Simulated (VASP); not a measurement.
# CO2 (P6/mmm) in VASP: relaxation of cell and atoms with PBEsol

Aim: the relaxation of cell and atoms of CO2 with PBEsol.

Program: VASP 6.6.1. These are calculated values, not measurements. Logs are shortened: lines on timing, memory, paths and dates and some standing lists are left out, and cuts for length are marked.

## (1) The cell of the first run

It takes space group P6/mmm (No. 191, hexagonal). Conventional cell: a = 3.315 Å, b = 3.315 Å, c = 2.572 Å, α = 90.00°, β = 90.00°, γ = 120.00°. C (site symmetry 6/mmm) has 12 O at 2.31 Å and 2 C at 2.57 Å within 3.0 Å. O (site symmetry -6m2) has 5 O at 1.91 to 2.57 Å and 6 C at 2.31 Å within 2.6 Å.

## (2) Relaxation of cell and atoms, PBEsol

File INCAR:

```
  PREC = Accurate
  ENCUT = 600
  EDIFF = 1E-7
  ISMEAR = 0
  SIGMA = 0.02
  LREAL = F
  LASPH = T
  NELM = 120
  ALGO = Normal
  ISIF = 3
  LWAVE = F
  LCHARG = F
  GGA = PS
  IBRION = 2
  NSW = 50
  EDIFFG = -0.01
  GGA_COMPAT = F
  NELMIN = 4
```

File KPOINTS:

```
Automatic mesh
0
Gamma
  8 8 9
```

File POSCAR:

```
CO2
1.0
    3.3154408755      0.0000000000      0.0000000000
   -1.6577204377      2.8712560229      0.0000000000
    0.0000000000      0.0000000000      2.5718537308
C O
1 2
Direct
    0.0000000000      0.0000000000      0.0000000000
    0.3333333333      0.6666666667      0.5000000000
    0.6666666667      0.3333333333      0.5000000000
```

Potentials or basis: VASP PAW PBE potentials, release 64 (C, O).

The run is started by

```sh
> cat potpaw_PBE.64/C/POTCAR potpaw_PBE.64/O/POTCAR > POTCAR
> mpirun -np 1 vasp_std > vasp.out
```

OUTCAR:

```text
PREC = Accurate
   ENCUT = 600
   EDIFF = 1E-7
   ISMEAR = 0
   LREAL = F
   LASPH = T
   NELM = 120
   ISIF = 3
   GGA = PS
   IBRION = 2
   NSW = 50
   EDIFFG = -0.01
   NELMIN = 4

 ion  position               nearest neighbor table
   1  0.000  0.000  0.000-
   2  0.333  0.667  0.500-   3 1.91   3 1.91   3 1.91
   3  0.667  0.333  0.500-   2 1.91   2 1.91   2 1.91

  LATTYP: Found a hexagonal cell.
 ALAT       =     3.3154408755
 C/A-ratio  =     0.7757199804

  Lattice vectors:

 A1 = (   3.3154408755,   0.0000000000,   0.0000000000)
 A2 = (  -1.6577204377,   2.8712560229,   0.0000000000)
 A3 = (   0.0000000000,   0.0000000000,   2.5718537308)

Analysis of symmetry for initial positions (statically):
=====================================================================
 Subroutine PRICEL returns:
 Original cell was already a primitive cell.

 Routine SETGRP: Setting up the symmetry group for a
 hexagonal supercell.

 Subroutine GETGRP returns: Found 24 space group operations
 (whereof 24 operations were pure point group operations)
 out of a pool of 24 trial point group operations.

The static configuration has the point symmetry D_6h.

Analysis of symmetry for dynamics (positions and initial velocities):
=====================================================================
 Subroutine PRICEL returns:
 Original cell was already a primitive cell.

 Routine SETGRP: Setting up the symmetry group for a
 hexagonal supercell.

 Subroutine GETGRP returns: Found 24 space group operations
 (whereof 24 operations were pure point group operations)
 out of a pool of 24 trial point group operations.

The dynamic configuration has the point symmetry D_6h.

 Subroutine INISYM returns: Found 24 space group operations
 (whereof 24 operations are pure point group operations),
 and found     1 'primitive' translations

----------------------------------------------------------------------------------------

                                     Primitive cell

  volume of cell :      24.4827

  direct lattice vectors                    reciprocal lattice vectors
     3.315440876  0.000000000  0.000000000     0.301619012  0.174139818  0.000000000
    -1.657720438  2.871256023  0.000000000     0.000000000  0.348279635  0.000000000
     0.000000000  0.000000000  2.571853731     0.000000000  0.000000000  0.388824601

  length of vectors
     3.315440876  3.315440875  2.571853731     0.348279635  0.348279635  0.388824601

  position of ions in fractional coordinates (direct lattice)
     0.000000000  0.000000000  0.000000000
     0.333333333  0.666666667  0.500000000
     0.666666667  0.333333333  0.500000000

  ion indices of the primitive-cell ions
   primitive index   ion index
                 1           1
                 2           2
                 3           3

----------------------------------------------------------------------------------------

 KPOINTS: Automatic mesh

Automatic generation of k-mesh.
 Grid dimensions read from file:
 generate k-points for:    8    8    9

 Generating k-lattice:

  Cartesian coordinates                     Fractional coordinates (reciprocal lattice)
     0.037702376  0.021767477  0.000000000     0.125000000  0.000000000  0.000000000
     0.000000000  0.043534954  0.000000000     0.000000000  0.125000000  0.000000000
     0.000000000  0.000000000  0.043202733     0.000000000  0.000000000  0.111111111

  Length of vectors
     0.043534954  0.043534954  0.043202733

  Shift w.r.t. Gamma in fractional coordinates (k-lattice)
     0.000000000  0.000000000  0.000000000

 Subroutine IBZKPT returns following result:
 ===========================================

 Found     50 irreducible k-points:

 Following reciprocal coordinates:
            Coordinates               Weight
  0.000000  0.000000  0.000000      1.000000
  0.125000  0.000000  0.000000      6.000000
  0.250000  0.000000  0.000000      6.000000
  0.375000 -0.000000  0.000000      6.000000
  0.500000  0.000000  0.000000      3.000000
  0.125000  0.125000  0.000000      6.000000
[... 16 lines left out ...]
  0.250000  0.000000  0.222222     12.000000
  0.375000 -0.000000  0.222222     12.000000
 [... further k-points ...]
   k-points           NKPTS =     50   k-points in BZ     NKDIM =     50   number of bands    NBANDS=     12
   number of dos      NEDOS =    301   number of ions     NIONS =      3
   total plane-waves  NPLWV =  18816
   dimension x,y,z NGX =    28 NGY =   28 NGZ =   24
   dimension x,y,z NGXF=    56 NGYF=   56 NGZF=   48
   ions per type =               1   2
   NGX,Y,Z   is equivalent  to a cutoff of  14.04, 14.04, 15.51 a.u.
   NGXF,Y,Z  is equivalent  to a cutoff of  28.08, 28.08, 31.03 a.u.
 SYSTEM =  unknown system
   PREC   = accura    normal or accurate (medium, high low for compatibility)
   ISTART =      0    job   : 0-new  1-cont  2-samecut
   ICHARG =      2    charge: 1-file 2-atom 10-const
   ISPIN  =      1    spin polarized calculation?
   LNONCOLLINEAR =      F non collinear calculations
   LSORBIT =      F    spin-orbit coupling
   LASPH  =      T    aspherical Exc in radial PAW
   ENCUT  =  600.0 eV  44.10 Ry    6.64 a.u.   6.62  6.62  5.14*2*pi/ulx,y,z
   NELM   =    120;   NELMIN=  4; NELMDL= -5     # of ELM steps
   EDIFF  = 0.1E-06   stopping-criterion for ELM
   LREAL  =      F    real-space projection
   EDIFFG = -.1E-01   stopping-criterion for IOM
   NSW    =     50    number of steps for IOM
   IBRION =      2    ionic relax: 0-MD 1-quasi-New 2-CG
   NFREE  =      1    steps in history (QN), initial steepest desc. (CG)
   ISIF   =      3    stress and relaxation
   ISYM   =      2    0-nonsym 1-usesym 2-fastsym
   POTIM  = 0.5000    time-step for ionic-motion
   TEBEG  =    0.0;   TEEND  =   0.0 temperature during run
   PSTRESS=    0.0 pullay stress
   NELECT =      16.0000    total number of electrons
   NUPDOWN=      -1.0000    fix difference up-down
   EMIN   =  10.00;   EMAX   =-10.00  energy-range for DOS
   EFERMI =   0.00;   METHOD = LEGACY
   ISMEAR =     0;   SIGMA  =   0.02  broadening in eV -4-tet -1-fermi 0-gaus
   EFERMI_NEDOS =   21; number of points for ismear=-14 and -15
   IALGO  =     38    algorithm
   IMIX   =      4    mixing-type and parameters
     AMIX     =   0.40;   BMIX     =  1.00
     AMIX_MAG =   1.60;   BMIX_MAG =  1.00
  volume/ion in A,a.u.               =       8.16        55.07
  Fermi-wavevector in a.u.,A,eV,Ry     =   1.420676  2.684688 27.460909  2.018320
  Thomas-Fermi vector in A             =   2.541566
   LORBIT       =      0    0 simple, 1 ext, 2 COOP (PROOUT), +10 PAW based schemes
   GGA     = PS    functional components
   LHFCALC =     F    Hartree Fock is set to
   AEXX    =    0.0000 exact exchange contribution
   IVDW    =     0    specifies the selected vdW correction
   LEPSILON=     F    determine dielectric tensor
   LRPA    =     F    only Hartree local field effects (RPA)
 conjugate gradient relaxation of ions
 non-spin polarized calculation
 Gauss-broadening in eV      SIGMA  =   0.02
  energy-cutoff  :      600.00
  volume of cell :       24.48
 maximum number of plane-waves:       833
 NGX is ok and might be reduce to    28

--------------------------------------- Ionic step        1  -------------------------------------------

 number of electron      16.0000000 magnetization

 Free energy of the ion-electron system (eV)
  ---------------------------------------------------
  ext. energy  EPLUGINS =         0.00000000
  ---------------------------------------------------
  free energy    TOTEN  =       -11.41105933 eV

  energy without entropy =      -11.41085151  energy(sigma->0) =      -11.41095542

------------------------ aborting loop because EDIFF is reached ----------------------------------------

  FORCE on cell =-STRESS in cart. coord.  units (eV):
  Direction    XX          YY          ZZ          XY          YZ          ZX
  --------------------------------------------------------------------------------------
  -------------------------------------------------------------------------------------
  Total       -0.1760192     -0.1760192     -0.3196622     -0.0000000     -0.0000000      0.0000000
  in kB      -11.5189069    -11.5189069    -20.9190730     -0.0000000     -0.0000000      0.0000000
  external PRESSURE =     -14.6522956 kB  Pullay stress =       0.0000000 kB
[... 96 lines left out ...]
  energy  without entropy=      -11.4120893494  energy(sigma->0) =      -11.41220874

--------------------------------------- Ionic step        4  -------------------------------------------

 number of electron      15.9999999 magnetization

 Free energy of the ion-electron system (eV)
  ---------------------------------------------------
  ext. energy  EPLUGINS =         0.00000000
  ---------------------------------------------------
  free energy    TOTEN  =       -11.41250238 eV

  energy without entropy =      -11.41232660  energy(sigma->0) =      -11.41241449

 E-fermi :   3.8612     XC(G=0): -12.2654

 val. band max:        3.8482563507   @ k =   0.3750  -0.0000   0.2222
 cond. band min:       3.8923836718   @ k =   0.1250   0.1250   0.1111
 fundamental gap:      0.0441273211
 Fermi energy:         3.8611854262

 k-point     1 :       0.0000    0.0000    0.0000
  band No.  band energies     occupation
      1     -17.6971      2.00000
      2     -10.7376      2.00000
      3      -3.9731      2.00000
      4      -1.5869      2.00000
      5      -1.5869      2.00000
      6       0.8466      2.00000
      7       1.0285      2.00000
      8       1.0285      2.00000
      9       4.5102      0.00000
     10       7.8691      0.00000
     11       7.8691      0.00000
     12       7.9494      0.00000
[... 331 lines left out ...]
 k-point    24 :       0.3750   -0.0000    0.2222
  band No.  band energies     occupation
      1     -15.7964      2.00000
      2     -12.8402      2.00000
      3      -5.6595      2.00000
      4      -2.8411      2.00000
      5      -0.9554      2.00000
      6       1.3960      2.00000
      7       2.3423      2.00000
      8       3.8483      1.63940
      9       4.5494      0.00000
     10       5.9364      0.00000
     11       6.1977      0.00000
     12       6.7168      0.00000

 [... further k-points ...]

------------------------ aborting loop because EDIFF is reached ----------------------------------------

  FORCE on cell =-STRESS in cart. coord.  units (eV):
  Direction    XX          YY          ZZ          XY          YZ          ZX
  --------------------------------------------------------------------------------------
  -------------------------------------------------------------------------------------
  Total        0.0134268      0.0134268     -0.0140238      0.0000000      0.0000000     -0.0000000
  in kB        0.8879239      0.8879239     -0.9274008      0.0000000      0.0000000     -0.0000000
  external PRESSURE =       0.2828157 kB  Pullay stress =       0.0000000 kB
[... 18 lines left out ...]
  FREE ENERGIE OF THE ION-ELECTRON SYSTEM (eV)
  ---------------------------------------------------
  free  energy   TOTEN  =       -11.4125023751 eV

  energy  without entropy=      -11.4123266032  energy(sigma->0) =      -11.41241449

 reached required accuracy - stopping structural energy minimisation
```

It took 31 s on 1 thread of Intel Xeon 8481C, shared host; peak memory 0.15 GiB.

What came out:

| Property | Result |
| --- | --- |
| Free energy | -11.4125 eV |
| Relaxed volume | 8.08 Å³/atom |
| Relaxed cell | a = 3.309 Å, b = 3.309 Å, c = 2.554 Å, α = 90.00°, β = 90.00°, γ = 120.00° |
| Space group after relaxing (to 0.1 Å) | P6/mmm (No. 191) |
| Energy gained by relaxing | 0.5 meV/atom |
| Ionic steps | 4 |
| Pressure after relaxing | 0.0 GPa |
| Band gap on the k mesh | zero (bands 8 and 9 overlap by 1.43 eV) |

Stress tensor (GPa, compression positive):
```
 0.09  0.00  0.00
 0.00  0.09  0.00
 0.00  0.00 -0.09
```

Step by step:
| step | energy change (eV) | largest force (eV/Å) | pressure (GPa) | volume (Å³) |
| --- | --- | --- | --- | --- |
| 1 | 0.0000 | 0.0000 | -1.47 | 24.48 |
| 2 | -0.0013 | 0.0000 | 0.23 | 24.22 |
| 3 | -0.0013 | 0.0000 | 0.15 | 24.23 |
| 4 | -0.0014 | 0.0000 | 0.03 | 24.23 |

Final structure:
```
C O
1.0
     3.30942    0.00000    0.00000
    -1.65471    2.86604    0.00000
     0.00000    0.00000    2.55431
C O
1 2
Cartesian
  0.0000 0.0000 0.0000
  0.0000 1.9107 1.2772
  1.6547 0.9553 1.2772
```

Caveat: the PAW data sets were made with another functional, which shifts forces and pressure a little.

The gap in the log of VASP goes by the Fermi energy; the results here count the filled bands.